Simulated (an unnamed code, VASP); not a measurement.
## SrB: VASP beside the unnamed code

```
Sr B
1.0
     3.51024    0.00000    0.00000
     0.00000    3.51024    0.00000
     0.00000    0.00000    3.51024
Sr B
1 1
Direct
  0.50000 0.50000 0.50000
  0.00000 0.00000 0.00000
```

Change from the starting cell: species swapped into the SnO type (P4/nmm, No. 129).

Alike in both runs: task relaxation of cell and atoms; functional PBE; k mesh 16 × 16 × 16; occupations gaussian, width 0.1 eV; no spin polarisation.

|  | VASP | unnamed code |
| --- | --- | --- |
| version | VASP 6.6.1 | unnamed code |
| potentials or method | VASP PAW PBE potentials, release 64 (Sr_sv, B) | scalar-relativistic, plane waves, PAW |
| plane-wave cutoff (eV) | 600 | 420 |
| valence electrons in the cell | 13 | 13 |

|  | VASP | unnamed code | unnamed code less VASP |
| --- | --- | --- | --- |
| gap on the k mesh at the Fermi level, each at its own relaxed structure (eV) | none | none | - |
| relaxed volume (Å³/atom) | 21.55 | 21.46 | -0.097 |
| relaxed length of the cell vector where the two differ most in proportion (Å) | 3.506 | 3.501 | -0.0053 |

A gap of «none» marks a metal or a gap that the smearing closes.

Cost of the runs:

- unnamed code: 34 s of wall time on 1 thread of an Arm Neoverse N1, started by `dft run input.yaml --threads 1 --pin off --max-ram 2560MiB --backend cpu --events-out ev --progress --plain --runs-dir out`.

Each run was timed once on a host shared with other jobs, which can slow it. The unnamed code's time covers its whole relaxation, of 4 steps. The unnamed code was a development build.
